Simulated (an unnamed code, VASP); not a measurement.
# AlAs: VASP beside the unnamed code

```
CELL_PARAMETERS angstrom
0.00000 2.81451 2.81451
2.81451 0.00000 2.81451
2.81451 2.81451 0.00000
ATOMIC_POSITIONS crystal
Al 0.00000 0.00000 0.00000
As 0.25000 0.25000 0.25000
```

Alike in both runs: functional LDA; k mesh 8 × 8 × 8; occupations gaussian, width 0.02 eV; no spin polarisation.

The unnamed code relaxed the structure, and its values are those at the end. VASP's run is a single point on that final structure, the one shown.

|  | VASP | unnamed code |
| --- | --- | --- |
| version | VASP 6.6.1 | unnamed code |
| potentials or method | VASP PAW LDA potentials, release 64 (Al, As) | scalar-relativistic, plane waves, PAW |
| plane-wave cutoff (eV) | 500 | 420 |
| valence electrons in the cell | 8 | 18 |

```tsv
	VASP	unnamed code	unnamed code less VASP
gap on the k mesh at the Fermi level (eV)	1.31	1.32	+0.013
least direct gap on the mesh (eV)	2.02	1.98	-0.035
pressure (GPa)	0.4	0.0	-0.35
```

LDA's correlation is that of Perdew and Zunger in VASP and of Perdew and Wang (1992) in the unnamed code. VASP's potentials hold 8 valence electrons a cell and the unnamed code's 18, so a difference there can come from the potentials and not from the codes.

Time and hardware:

|  | VASP | unnamed code |
| --- | --- | --- |
| wall time | not given | 3.8 s |
| run on | 1 core | 4 threads |
| processor | Intel Xeon 8259CL | Intel Xeon Platinum 8259CL (Skylake/Cascade Lake) |
| launch command | `mpirun -np 1 vasp_std > vasp.out` | `dft run input.yaml --threads 4 --pin off --max-ram 8192MiB --backend cpu --events-out ev --progress --plain --runs-dir out` |

Each time is that of a single run on a host shared with other jobs, which can slow it. The unnamed code's time covers its whole relaxation, of 4 steps. The unnamed code was a development build.
